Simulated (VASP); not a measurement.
# Sb (Pm-3m) in VASP: single point with LDA

Aim: the single point of Sb with LDA.

Everything below comes from runs of VASP 6.6.1. Logs are shortened: lines on timing, memory, paths and dates and some standing lists are left out, and cuts for length are marked.

## Step 1: The cell of the first run

It takes space group Pm-3m (No. 221, cubic). The conventional cell has a = 3.042 Å, b = 3.042 Å, c = 3.042 Å, α = 90.00°, β = 90.00°, γ = 90.00°. Sb (site symmetry m-3m) has 6 Sb at 3.04 Å within 4.0 Å.

This isn't the form of Sb at room conditions, which is rhombohedral.

## Step 2: Single point, LDA

Contents of INCAR:

```
SYSTEM = Sb
  PREC = Accurate
  ENCUT = 500
  EDIFF = 1E-6
  ISMEAR = -1
  SIGMA = 0.15
  LREAL = .False.
  LASPH = .True.
  NELM = 120
  ALGO = Normal
  ISIF = 2
  LWAVE = .False.
  LCHARG = .False.
  GGA = CA
  NBANDS = 8
  GGA_COMPAT = .False.
```

Contents of KPOINTS:

```
regular mesh
0
Gamma
  16 16 16
  0 0 0
```

Contents of POSCAR:

```
Sb
1.0
    3.0417094216      0.0000000000      0.0000000000
    0.0000000000      3.0417094216      0.0000000000
    0.0000000000      0.0000000000      3.0417094216
Sb
1
Direct
    0.0000000000      0.0000000000      0.0000000000
```

Potentials or basis: VASP PAW LDA potentials, release 64 (Sb).

Command:

```
cat potpaw_LDA.64/Sb/POTCAR > POTCAR
mpirun -np 1 vasp_std > vasp.out
```

OUTCAR:

```text
SYSTEM = Sb
   PREC = Accurate
   ENCUT = 500
   EDIFF = 1E-6
   ISMEAR = -1
   LREAL = .False.
   LASPH = .True.
   NELM = 120
   ISIF = 2
   GGA = CA

 ion  position               nearest neighbor table
   1  0.000  0.000  0.000-

  LATTYP: Found a simple cubic cell.
 ALAT       =     3.0417094216

  Lattice vectors:

 A1 = (   3.0417094216,   0.0000000000,   0.0000000000)
 A2 = (   0.0000000000,   3.0417094216,   0.0000000000)
 A3 = (   0.0000000000,   0.0000000000,   3.0417094216)

Analysis of symmetry for initial positions (statically):
=====================================================================
 Subroutine PRICEL returns:
 Original cell was already a primitive cell.

 Routine SETGRP: Setting up the symmetry group for a
 simple cubic supercell.

 Subroutine GETGRP returns: Found 48 space group operations
 (whereof 48 operations were pure point group operations)
 out of a pool of 48 trial point group operations.

The static configuration has the point symmetry O_h .

Analysis of symmetry for dynamics (positions and initial velocities):
=====================================================================
 Subroutine PRICEL returns:
 Original cell was already a primitive cell.

 Routine SETGRP: Setting up the symmetry group for a
 simple cubic supercell.

 Subroutine GETGRP returns: Found 48 space group operations
 (whereof 48 operations were pure point group operations)
 out of a pool of 48 trial point group operations.

The dynamic configuration has the point symmetry O_h .

 Subroutine INISYM returns: Found 48 space group operations
 (whereof 48 operations are pure point group operations),
 and found     1 'primitive' translations

----------------------------------------------------------------------------------------

                                     Primitive cell

  volume of cell :      28.1419

  direct lattice vectors                    reciprocal lattice vectors
     3.041709422  0.000000000  0.000000000     0.328762502  0.000000000  0.000000000
     0.000000000  3.041709422  0.000000000     0.000000000  0.328762502  0.000000000
     0.000000000  0.000000000  3.041709422     0.000000000  0.000000000  0.328762502

  length of vectors
     3.041709422  3.041709422  3.041709422     0.328762502  0.328762502  0.328762502

  position of ions in fractional coordinates (direct lattice)
     0.000000000  0.000000000  0.000000000

  ion indices of the primitive-cell ions
   primitive index   ion index
                 1           1

----------------------------------------------------------------------------------------

 KPOINTS: regular mesh

Automatic generation of k-mesh.
 Grid dimensions read from file:
 generate k-points for:   16   16   16

 Generating k-lattice:

  Cartesian coordinates                     Fractional coordinates (reciprocal lattice)
     0.020547656  0.000000000  0.000000000     0.062500000  0.000000000  0.000000000
     0.000000000  0.020547656  0.000000000     0.000000000  0.062500000  0.000000000
     0.000000000  0.000000000  0.020547656     0.000000000  0.000000000  0.062500000

  Length of vectors
     0.020547656  0.020547656  0.020547656

  Shift w.r.t. Gamma in fractional coordinates (k-lattice)
     0.000000000  0.000000000  0.000000000

 Subroutine IBZKPT returns following result:
 ===========================================

 Found    165 irreducible k-points:

 Following reciprocal coordinates:
            Coordinates               Weight
  0.000000  0.000000  0.000000      1.000000
  0.062500  0.000000  0.000000      6.000000
  0.125000  0.000000  0.000000      6.000000
  0.187500  0.000000  0.000000      6.000000
  0.250000  0.000000  0.000000      6.000000
  0.312500  0.000000  0.000000      6.000000
[... 16 lines left out ...]
  0.437500  0.125000  0.000000     24.000000
  0.500000  0.125000  0.000000     12.000000
 [... further k-points ...]
   k-points           NKPTS =    165   k-points in BZ     NKDIM =    165   number of bands    NBANDS=      8
   number of dos      NEDOS =    301   number of ions     NIONS =      1
   total plane-waves  NPLWV =  13824
   dimension x,y,z NGX =    24 NGY =   24 NGZ =   24
   dimension x,y,z NGXF=    48 NGYF=   48 NGZF=   48
   ions per type =               1
   NGX,Y,Z   is equivalent  to a cutoff of  13.12, 13.12, 13.12 a.u.
   NGXF,Y,Z  is equivalent  to a cutoff of  26.23, 26.23, 26.23 a.u.
 SYSTEM =  Sb
   PREC   = accura    normal or accurate (medium, high low for compatibility)
   ISTART =      0    job   : 0-new  1-cont  2-samecut
   ICHARG =      2    charge: 1-file 2-atom 10-const
   ISPIN  =      1    spin polarized calculation?
   LNONCOLLINEAR =      F non collinear calculations
   LSORBIT =      F    spin-orbit coupling
   LASPH  =      T    aspherical Exc in radial PAW
   ENCUT  =  500.0 eV  36.75 Ry    6.06 a.u.   5.55  5.55  5.55*2*pi/ulx,y,z
   NELM   =    120;   NELMIN=  2; NELMDL= -5     # of ELM steps
   EDIFF  = 0.1E-05   stopping-criterion for ELM
   LREAL  =      F    real-space projection
   EDIFFG = 0.1E-04   stopping-criterion for IOM
   NSW    =      0    number of steps for IOM
   IBRION =     -1    ionic relax: 0-MD 1-quasi-New 2-CG
   NFREE  =      0    steps in history (QN), initial steepest desc. (CG)
   ISIF   =      2    stress and relaxation
   ISYM   =      2    0-nonsym 1-usesym 2-fastsym
   POTIM  = 0.5000    time-step for ionic-motion
   TEBEG  =    0.0;   TEEND  =   0.0 temperature during run
   PSTRESS=    0.0 pullay stress
   NELECT =       5.0000    total number of electrons
   NUPDOWN=      -1.0000    fix difference up-down
   EMIN   =  10.00;   EMAX   =-10.00  energy-range for DOS
   EFERMI =   0.00;   METHOD = LEGACY
   ISMEAR =    -1;   SIGMA  =   0.15  broadening in eV -4-tet -1-fermi 0-gaus
   EFERMI_NEDOS =   21; number of points for ismear=-14 and -15
   IALGO  =     38    algorithm
   IMIX   =      4    mixing-type and parameters
     AMIX     =   0.40;   BMIX     =  1.00
     AMIX_MAG =   1.60;   BMIX_MAG =  1.00
  volume/ion in A,a.u.               =      28.14       189.91
  Fermi-wavevector in a.u.,A,eV,Ry     =   0.920337  1.739186 11.524421  0.847021
  Thomas-Fermi vector in A             =   2.045632
   LORBIT       =      0    0 simple, 1 ext, 2 COOP (PROOUT), +10 PAW based schemes
   GGA     = CA    functional components
   LHFCALC =     F    Hartree Fock is set to
   AEXX    =    0.0000 exact exchange contribution
   IVDW    =     0    specifies the selected vdW correction
   LEPSILON=     F    determine dielectric tensor
   LRPA    =     F    only Hartree local field effects (RPA)
 non-spin polarized calculation
  energy-cutoff  :      500.00
  volume of cell :       28.14
 maximum number of plane-waves:       739
 NGX is ok and might be reduce to    24

 number of electron       4.9999999 magnetization

 Free energy of the ion-electron system (eV)
  ---------------------------------------------------
  ext. energy  EPLUGINS =         0.00000000
  ---------------------------------------------------
  free energy    TOTEN  =        -4.80827711 eV

  energy without entropy =       -4.77242181  energy(sigma->0) =       -4.79034946

 E-fermi :   7.7445     XC(G=0): -10.0459

 val. band max:        7.7284356934   @ k =   0.1875   0.1875   0.1250
 cond. band min:       7.8394028756   @ k =   0.4375   0.2500   0.0000
 fundamental gap:      0.1109671821
 Fermi energy:         7.7444716159

 k-point     1 :       0.0000    0.0000    0.0000
  band No.  band energies     occupation
      1      -5.1076      2.00000
      2      11.1320      0.00000
      3      11.1320      0.00000
      4      11.1320      0.00000
      5      14.7068      0.00000
      6      14.7068      0.00000
      7      16.3139      0.00000
      8      24.5429      0.00000

 k-point     2 :       0.0625    0.0000    0.0000
  band No.  band energies     occupation
      1      -5.0476      2.00000
      2      10.3334      0.00000
      3      11.1920      0.00000
      4      11.1920      0.00000
      5      14.7514      0.00000
      6      15.2289      0.00000
      7      16.7024      0.00000
      8      24.1988      0.00000

 k-point     3 :       0.1250    0.0000    0.0000
  band No.  band energies     occupation
      1      -4.8685      2.00000
      2       8.8081      0.00166
      3      11.3690      0.00000
      4      11.3690      0.00000
      5      14.8847      0.00000
      6      15.7375      0.00000
      7      18.0463      0.00000
      8      23.4218      0.00000

 k-point     4 :       0.1875    0.0000    0.0000
  band No.  band energies     occupation
      1      -4.5741      2.00000
      2       7.1859      1.95285
      3      11.6523      0.00000
      4      11.6523      0.00000
      5      15.1049      0.00000
      6      16.0803      0.00000
      7      19.8312      0.00000
      8      22.4926      0.00000

 k-point     5 :       0.2500    0.0000    0.0000
  band No.  band energies     occupation
      1      -4.1730      2.00000
      2       5.6306      2.00000
      3      12.0220      0.00000
      4      12.0220      0.00000
      5      15.4073      0.00000
      6      16.4592      0.00000
      7      21.5374      0.00000
      8      21.5376      0.00000

 k-point     6 :       0.3125    0.0000    0.0000
  band No.  band energies     occupation
      1      -3.6846      2.00000
      2       4.2144      2.00000
      3      12.4439      0.00000
      4      12.4439      0.00000
      5      15.7815      0.00000
      6      16.9205      0.00000
      7      20.6338      0.00000
      8      20.6338      0.00000

 k-point     7 :       0.3750    0.0000    0.0000
  band No.  band energies     occupation
      1      -3.1538      2.00000
      2       3.0074      2.00000
      3      12.8610      0.00000
      4      12.8610      0.00000
      5      16.2005      0.00000
      6      17.4713      0.00000
      7      19.8607      0.00000
      8      19.8607      0.00000

 k-point     8 :       0.4375    0.0000    0.0000
  band No.  band energies     occupation
      1      -2.6862      2.00000
      2       2.1292      2.00000
      3      13.1852      0.00000
      4      13.1852      0.00000
      5      16.5898      0.00000
      6      18.0806      0.00000
      7      19.3187      0.00000
      8      19.3187      0.00000

 k-point     9 :       0.5000    0.0000    0.0000
  band No.  band energies     occupation
      1      -2.4833      2.00000
      2       1.7885      2.00000
      3      13.3110      0.00000
      4      13.3110      0.00000
      5      16.7700      0.00000
      6      18.4761      0.00000
      7      19.1196      0.00000
      8      19.1196      0.00000

 k-point    10 :       0.0625    0.0625    0.0000
  band No.  band energies     occupation
      1      -4.9875      2.00000
      2      10.3277      0.00000
      3      10.4603      0.00000
      4      11.2522      0.00000
      5      15.0147      0.00000
      6      15.6513      0.00000
      7      16.9670      0.00000
      8      23.7359      0.00000
[... 78 lines left out ...]
 k-point    18 :       0.1250    0.1250    0.0000
  band No.  band energies     occupation
      1      -4.6293      2.00000
      2       8.9012      0.00089
      3       9.1897      0.00013
      4      11.6067      0.00000
      5      15.4535      0.00000
      6      17.4918      0.00000
      7      18.5600      0.00000
      8      21.6789      0.00000

 k-point    19 :       0.1875    0.1250    0.0000
  band No.  band energies     occupation
      1      -4.3348      2.00000
      2       7.4079      1.80817
      3       9.3450      0.00005
      4      11.8908      0.00000
      5      15.7065      0.00000
      6      18.0482      0.00000
      7      19.6304      0.00000
      8      20.8750      0.00000

 k-point    20 :       0.2500    0.1250    0.0000
  band No.  band energies     occupation
      1      -3.9335      2.00000
      2       5.8583      1.99999
      3       9.7165      0.00000
      4      12.2616      0.00000
      5      16.0277      0.00000
      6      18.0971      0.00000
      7      19.3848      0.00000
      8      21.6839      0.00000

 k-point    21 :       0.3125    0.1250    0.0000
  band No.  band energies     occupation
      1      -3.4447      2.00000
      2       4.4435      2.00000
      3      10.1582      0.00000
      4      12.6849      0.00000
      5      16.4028      0.00000
      6      17.5218      0.00000
      7      19.3250      0.00000
      8      20.7905      0.00000

 k-point    22 :       0.3750    0.1250    0.0000
  band No.  band energies     occupation
      1      -2.9131      2.00000
      2       3.2364      2.00000
      3      10.6163      0.00000
      4      13.1040      0.00000
      5      16.4733      0.00000
      6      17.1094      0.00000
      7      19.5013      0.00000
      8      20.0227      0.00000

 k-point    23 :       0.4375    0.1250    0.0000
  band No.  band energies     occupation
      1      -2.4444      2.00000
      2       2.3574      2.00000
      3      10.9944      0.00000
      4      13.4302      0.00000
      5      15.9416      0.00000
      6      17.5004      0.00000
      7      19.3703      0.00000
      8      19.4828      0.00000

 k-point    24 :       0.5000    0.1250    0.0000
  band No.  band energies     occupation
      1      -2.2407      2.00000
      2       2.0161      2.00000
      3      11.1489      0.00000
      4      13.5569      0.00000
      5      15.7089      0.00000
      6      17.7616      0.00000
      7      19.1450      0.00000
      8      19.2842      0.00000

 [... further k-points ...]
[... 5 lines left out ...]
  --------------------------------------------------------------------------------------
  -------------------------------------------------------------------------------------
  Total        0.0451688      0.0451688      0.0451688     -0.0000000     -0.0000000      0.0000000
  in kB        2.5715556      2.5715556      2.5715556     -0.0000000     -0.0000000      0.0000000
  external PRESSURE =       2.5715556 kB  Pullay stress =       0.0000000 kB

 VOLUME and BASIS-vectors are now :
 -----------------------------------------------------------------------------
  energy-cutoff  :      500.00
  volume of cell :       28.14
      direct lattice vectors                 reciprocal lattice vectors
     3.041709422  0.000000000  0.000000000     0.328762502  0.000000000  0.000000000
     0.000000000  3.041709422  0.000000000     0.000000000  0.328762502  0.000000000
     0.000000000  0.000000000  3.041709422     0.000000000  0.000000000  0.328762502

 POSITION                                       TOTAL-FORCE (eV/Angst)
 -----------------------------------------------------------------------------------
      0.00000      0.00000      0.00000         0.000000      0.000000      0.000000
 -----------------------------------------------------------------------------------
    total drift:                               -0.000000      0.000000      0.000000

  FREE ENERGIE OF THE ION-ELECTRON SYSTEM (eV)
  ---------------------------------------------------
  free  energy   TOTEN  =        -4.8082771061 eV

  energy  without entropy=       -4.7724218140  energy(sigma->0) =       -4.79034946
```

Wall time 13 s (1 thread of Intel Xeon (Emerald Rapids), shared host); peak memory 0.15 GiB.

What came out:

| Property | Result |
| --- | --- |
| Free energy | -4.8083 eV |
| Pressure | 0.3 GPa |
| Band gap on the k mesh | zero (an odd number of electrons rules out a gap without spin polarisation) |

Caveat: spin-orbit coupling is left out, which moves the levels of the heavy elements; an odd number of electrons without spin polarisation forces a metal; a magnetic or distorted state may lie lower.

The gap in the log of VASP goes by the Fermi energy; the results here count the filled bands.